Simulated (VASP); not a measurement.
# PdPtAu (P3m1) in VASP: single point with LDA

Aim: the single point of PdPtAu with LDA.

Everything below comes from runs of VASP 6.6.1. Logs are shortened: lines on timing, memory, paths and dates and some standing lists are left out, and cuts for length are marked.

## Step 1: The cell of the first run

The structure is trigonal, space group P3m1 (No. 156). Conventional cell: a = 2.850 Å, b = 2.850 Å, c = 6.986 Å, α = 90.00°, β = 90.00°, γ = 120.00°. Pd (site symmetry 3m) has 3 Pt at 2.78 Å and 6 Pd at 2.85 Å and 3 Au at 2.86 Å within 3.7 Å. Within 3.7 Å of Pt (site symmetry 3m) lie 3 Pd at 2.78 Å and 6 Pt at 2.85 Å and 3 Au at 2.91 Å. Within 3.8 Å of Au (site symmetry 3m) lie 6 Au at 2.85 Å and 3 Pd at 2.86 Å and 3 Pt at 2.91 Å.

## Step 2: Single point, LDA

The input, INCAR:

```
PREC = Accurate
ENCUT = 500
EDIFF = 1E-6
ISMEAR = 1
SIGMA = 0.01
LREAL = F
LASPH = T
NELM = 120
ALGO = Normal
ISIF = 2
LWAVE = F
LCHARG = F
NBANDS = 22
GGA_COMPAT = F
```

The input, KPOINTS:

```
regular mesh
0
Gamma
  5 5 2
```

The input, POSCAR:

```
PdPtAu
1.0
    2.8495180000      0.0000000000      0.0000000000
   -1.4247590000      2.4677550000      0.0000000000
    0.0000000000      0.0000000000      6.9863810000
Pd Pt Au
1 1 1
Direct
    0.0000000000      0.0000000000      0.3379550000
    0.6666666667      0.3333333333      0.6590910000
    0.3333333333      0.6666666667      0.0029540000
```

Potentials or basis: VASP PAW LDA potentials, release 64 (Pd, Pt, Au).

On the command line:

```console
cat potpaw_LDA.64/Pd/POTCAR potpaw_LDA.64/Pt/POTCAR potpaw_LDA.64/Au/POTCAR > POTCAR
mpirun -np 1 vasp_std > vasp.out
```

OUTCAR:

```text
PREC = Accurate
   ENCUT = 500
   EDIFF = 1E-6
   ISMEAR = 1
   LREAL = F
   LASPH = T
   NELM = 120
   ISIF = 2

 ion  position               nearest neighbor table
   1  0.000  0.000  0.338-   2 2.78   2 2.78   2 2.78   3 2.86   3 2.86   3 2.86
   2  0.667  0.333  0.659-   1 2.78   1 2.78   1 2.78   3 2.91   3 2.91   3 2.91
   3  0.333  0.667  0.003-   1 2.86   1 2.86   1 2.86   2 2.91   2 2.91   2 2.91

  LATTYP: Found a hexagonal cell.
 ALAT       =     2.8495180000
 C/A-ratio  =     2.4517764057

  Lattice vectors:

 A1 = (   2.8495180000,   0.0000000000,   0.0000000000)
 A2 = (  -1.4247590000,   2.4677550000,   0.0000000000)
 A3 = (   0.0000000000,   0.0000000000,   6.9863810000)

Analysis of symmetry for initial positions (statically):
=====================================================================
 Subroutine PRICEL returns:
 Original cell was already a primitive cell.

 Routine SETGRP: Setting up the symmetry group for a
 hexagonal supercell.

 Subroutine GETGRP returns: Found  6 space group operations
 (whereof  6 operations were pure point group operations)
 out of a pool of 24 trial point group operations.

The static configuration has the point symmetry C_3v.

Analysis of symmetry for dynamics (positions and initial velocities):
=====================================================================
 Subroutine PRICEL returns:
 Original cell was already a primitive cell.

 Routine SETGRP: Setting up the symmetry group for a
 hexagonal supercell.

 Subroutine GETGRP returns: Found  6 space group operations
 (whereof  6 operations were pure point group operations)
 out of a pool of 24 trial point group operations.

The dynamic configuration has the point symmetry C_3v.

 Subroutine INISYM returns: Found  6 space group operations
 (whereof  6 operations are pure point group operations),
 and found     1 'primitive' translations

----------------------------------------------------------------------------------------

                                     Primitive cell

  volume of cell :      49.1276

  direct lattice vectors                    reciprocal lattice vectors
     2.849518000  0.000000000  0.000000000     0.350936544  0.202613306  0.000000000
    -1.424759000  2.467755000  0.000000000     0.000000000  0.405226613  0.000000000
     0.000000000  0.000000000  6.986381000     0.000000000  0.000000000  0.143135623

  length of vectors
     2.849518000  2.849518020  6.986381000     0.405226616  0.405226613  0.143135623

  position of ions in fractional coordinates (direct lattice)
     0.000000000  0.000000000  0.337955000
     0.666666667  0.333333333  0.659091000
     0.333333333  0.666666667  0.002954000

  ion indices of the primitive-cell ions
   primitive index   ion index
                 1           1
                 2           2
                 3           3

----------------------------------------------------------------------------------------

 KPOINTS: regular mesh

Automatic generation of k-mesh.
 Grid dimensions read from file:
 generate k-points for:    5    5    2

 Generating k-lattice:

  Cartesian coordinates                     Fractional coordinates (reciprocal lattice)
     0.070187309  0.040522661  0.000000000     0.200000000  0.000000000  0.000000000
     0.000000000  0.081045323  0.000000000     0.000000000  0.200000000  0.000000000
     0.000000000  0.000000000  0.071567812     0.000000000  0.000000000  0.500000000

  Length of vectors
     0.081045323  0.081045323  0.071567812

  Shift w.r.t. Gamma in fractional coordinates (k-lattice)
     0.000000000  0.000000000  0.000000000

 Subroutine IBZKPT returns following result:
 ===========================================

 Found     10 irreducible k-points:

 Following reciprocal coordinates:
            Coordinates               Weight
  0.000000  0.000000  0.000000      1.000000
  0.200000  0.000000  0.000000      6.000000
  0.400000  0.000000  0.000000      6.000000
  0.200000  0.200000  0.000000      6.000000
  0.400000  0.200000  0.000000      6.000000
  0.000000  0.000000  0.500000      1.000000
  0.200000  0.000000  0.500000      6.000000
  0.400000  0.000000  0.500000      6.000000
  0.200000  0.200000  0.500000      6.000000
  0.400000  0.200000  0.500000      6.000000
   k-points           NKPTS =     10   k-points in BZ     NKDIM =     10   number of bands    NBANDS=     22
   number of dos      NEDOS =    301   number of ions     NIONS =      3
   total plane-waves  NPLWV =  31104
   dimension x,y,z NGX =    24 NGY =   24 NGZ =   54
   dimension x,y,z NGXF=    48 NGYF=   48 NGZF=  108
   ions per type =               1   1   1
   NGX,Y,Z   is equivalent  to a cutoff of  14.00, 14.00, 12.85 a.u.
   NGXF,Y,Z  is equivalent  to a cutoff of  28.00, 28.00, 25.70 a.u.
 SYSTEM =  unknown system
   PREC   = accura    normal or accurate (medium, high low for compatibility)
   ISTART =      0    job   : 0-new  1-cont  2-samecut
   ICHARG =      2    charge: 1-file 2-atom 10-const
   ISPIN  =      1    spin polarized calculation?
   LNONCOLLINEAR =      F non collinear calculations
   LSORBIT =      F    spin-orbit coupling
   LASPH  =      T    aspherical Exc in radial PAW
   ENCUT  =  500.0 eV  36.75 Ry    6.06 a.u.   5.20  5.20 12.74*2*pi/ulx,y,z
   NELM   =    120;   NELMIN=  2; NELMDL= -5     # of ELM steps
   EDIFF  = 0.1E-05   stopping-criterion for ELM
   LREAL  =      F    real-space projection
   EDIFFG = 0.1E-04   stopping-criterion for IOM
   NSW    =      0    number of steps for IOM
   IBRION =     -1    ionic relax: 0-MD 1-quasi-New 2-CG
   NFREE  =      0    steps in history (QN), initial steepest desc. (CG)
   ISIF   =      2    stress and relaxation
   ISYM   =      2    0-nonsym 1-usesym 2-fastsym
   POTIM  = 0.5000    time-step for ionic-motion
   TEBEG  =    0.0;   TEEND  =   0.0 temperature during run
   PSTRESS=    0.0 pullay stress
   NELECT =      31.0000    total number of electrons
   NUPDOWN=      -1.0000    fix difference up-down
   EMIN   =  10.00;   EMAX   =-10.00  energy-range for DOS
   EFERMI =   0.00;   METHOD = LEGACY
   ISMEAR =     1;   SIGMA  =   0.01  broadening in eV -4-tet -1-fermi 0-gaus
   EFERMI_NEDOS =   21; number of points for ismear=-14 and -15
   IALGO  =     38    algorithm
   IMIX   =      4    mixing-type and parameters
     AMIX     =   0.40;   BMIX     =  1.00
     AMIX_MAG =   1.60;   BMIX_MAG =  1.00
  volume/ion in A,a.u.               =      16.38       110.51
  Fermi-wavevector in a.u.,A,eV,Ry     =   1.404172  2.653499 26.826575  1.971698
  Thomas-Fermi vector in A             =   2.526760
   LORBIT       =      0    0 simple, 1 ext, 2 COOP (PROOUT), +10 PAW based schemes
   GGA     = CA    functional components
   LHFCALC =     F    Hartree Fock is set to
   AEXX    =    0.0000 exact exchange contribution
   IVDW    =     0    specifies the selected vdW correction
   LEPSILON=     F    determine dielectric tensor
   LRPA    =     F    only Hartree local field effects (RPA)
 non-spin polarized calculation
 Methfessel and Paxton  Order N= 1 SIGMA  =   0.01
  energy-cutoff  :      500.00
  volume of cell :       49.13
 maximum number of plane-waves:      1256
 NGX is ok and might be reduce to    24
   NGX = 11   NGY = 11   NGZ = 25

 number of electron      30.9999997 magnetization

 Free energy of the ion-electron system (eV)
  ---------------------------------------------------
  ext. energy  EPLUGINS =         0.00000000
  ---------------------------------------------------
  free energy    TOTEN  =       -18.01498753 eV

  energy without entropy =      -18.01468885  energy(sigma->0) =      -18.01488797

 E-fermi :   8.9884     XC(G=0): -13.1010

 val. band max:        8.9502607836   @ k =   0.4000   0.0000   0.5000
 cond. band min:       8.9903910387   @ k =   0.4000   0.0000   0.0000
 fundamental gap:      0.0401302551
 Fermi energy:         8.9883770180

 k-point     1 :       0.0000    0.0000    0.0000
  band No.  band energies     occupation
      1       0.1670      2.00000
      2       2.0887      2.00000
      3       3.5450      2.00000
      4       4.9638      2.00000
      5       4.9638      2.00000
      6       5.4414      2.00000
[... 14 lines left out ...]
     21      24.3367      0.00000
     22      24.5234      0.00000

 k-point     2 :       0.2000    0.0000    0.0000
  band No.  band energies     occupation
      1       1.3704      2.00000
      2       3.0938      2.00000
      3       4.2078      2.00000
      4       4.5481      2.00000
      5       4.7470      2.00000
      6       5.2725      2.00000
[... 14 lines left out ...]
     21      22.0954      0.00000
     22      24.4645      0.00000

 k-point     3 :       0.4000    0.0000    0.0000
  band No.  band energies     occupation
      1       2.7324      2.00000
      2       3.1186      2.00000
      3       3.4186      2.00000
      4       4.2838      2.00000
      5       4.8126      2.00000
      6       5.6126      2.00000
[... 14 lines left out ...]
     21      18.7770      0.00000
     22      20.5365      0.00000

 k-point     4 :       0.2000    0.2000    0.0000
  band No.  band energies     occupation
      1       3.1678      2.00000
      2       3.8493      2.00000
      3       4.0210      2.00000
      4       4.2406      2.00000
      5       4.3421      2.00000
      6       4.9646      2.00000
[... 14 lines left out ...]
     21      20.6763      0.00000
     22      20.8103      0.00000

 k-point     5 :       0.4000    0.2000    0.0000
  band No.  band energies     occupation
      1       3.4167      2.00000
      2       3.5601      2.00000
      3       3.9257      2.00000
      4       4.3748      2.00000
      5       4.7394      2.00000
      6       5.0954      2.00000
[... 67 lines left out ...]
 k-point     8 :       0.4000    0.0000    0.5000
  band No.  band energies     occupation
      1       2.6303      2.00000
      2       3.1162      2.00000
      3       3.6428      2.00000
      4       4.0411      2.00000
      5       4.5085      2.00000
      6       5.5159      2.00000
[... 14 lines left out ...]
     21      18.2197      0.00000
     22      20.7633      0.00000

 k-point     9 :       0.2000    0.2000    0.5000
  band No.  band energies     occupation
      1       3.1776      2.00000
      2       3.5569      2.00000
      3       4.0253      2.00000
      4       4.3577      2.00000
      5       4.7007      2.00000
      6       5.0199      2.00000
[... 14 lines left out ...]
     21      19.1495      0.00000
     22      20.1363      0.00000

 k-point    10 :       0.4000    0.2000    0.5000
  band No.  band energies     occupation
      1       3.3959      2.00000
      2       3.6806      2.00000
      3       4.0183      2.00000
      4       4.3848      2.00000
      5       4.7055      2.00000
      6       4.9356      2.00000
[... 14 lines left out ...]
     21      18.2821      0.00000
     22      18.9207      0.00000

------------------------ aborting loop because EDIFF is reached ----------------------------------------

  FORCE on cell =-STRESS in cart. coord.  units (eV):
  Direction    XX          YY          ZZ          XY          YZ          ZX
  --------------------------------------------------------------------------------------
  -------------------------------------------------------------------------------------
  Total       -3.7256685     -3.7256686     -4.6228636     -0.0000000      0.0000000     -0.0000000
  in kB     -121.5035825   -121.5035848   -150.7634086     -0.0000000      0.0000000     -0.0000000
  external PRESSURE =    -131.2568586 kB  Pullay stress =       0.0000000 kB

 VOLUME and BASIS-vectors are now :
 -----------------------------------------------------------------------------
  energy-cutoff  :      500.00
  volume of cell :       49.13
      direct lattice vectors                 reciprocal lattice vectors
     2.849518000  0.000000000  0.000000000     0.350936544  0.202613306  0.000000000
    -1.424759000  2.467755000  0.000000000     0.000000000  0.405226613  0.000000000
     0.000000000  0.000000000  6.986381000     0.000000000  0.000000000  0.143135623

 POSITION                                       TOTAL-FORCE (eV/Angst)
 -----------------------------------------------------------------------------------
      0.00000      0.00000      2.36108        -0.000000     -0.000000      0.073679
      1.42476      0.82258      4.60466        -0.000000      0.000000     -0.049669
     -0.00000      1.64517      0.02064         0.000000     -0.000000     -0.024010
 -----------------------------------------------------------------------------------
    total drift:                                0.000000     -0.000000      0.000018

  FREE ENERGIE OF THE ION-ELECTRON SYSTEM (eV)
  ---------------------------------------------------
  free  energy   TOTEN  =       -18.0149875275 eV

  energy  without entropy=      -18.0146888455  energy(sigma->0) =      -18.01488797
```

It used 21 s of CPU time on 1 thread of AMD EPYC 7R13 Processor (Zen 3), on a shared host.

What came out:

```yaml
Free_energy: -18.0150 eV
Pressure: -13.1 GPa
Largest_force: 0.074 eV/Å
```

Forces in eV/Å, atoms in the order of the input:
```
Pd   0.000  0.000  0.074
Pt   0.000  0.000 -0.050
Au   0.000  0.000 -0.024
```

Caveat: the k points lie up to 0.51 Å⁻¹ apart; spin-orbit coupling is left out, which moves the levels of the heavy elements.
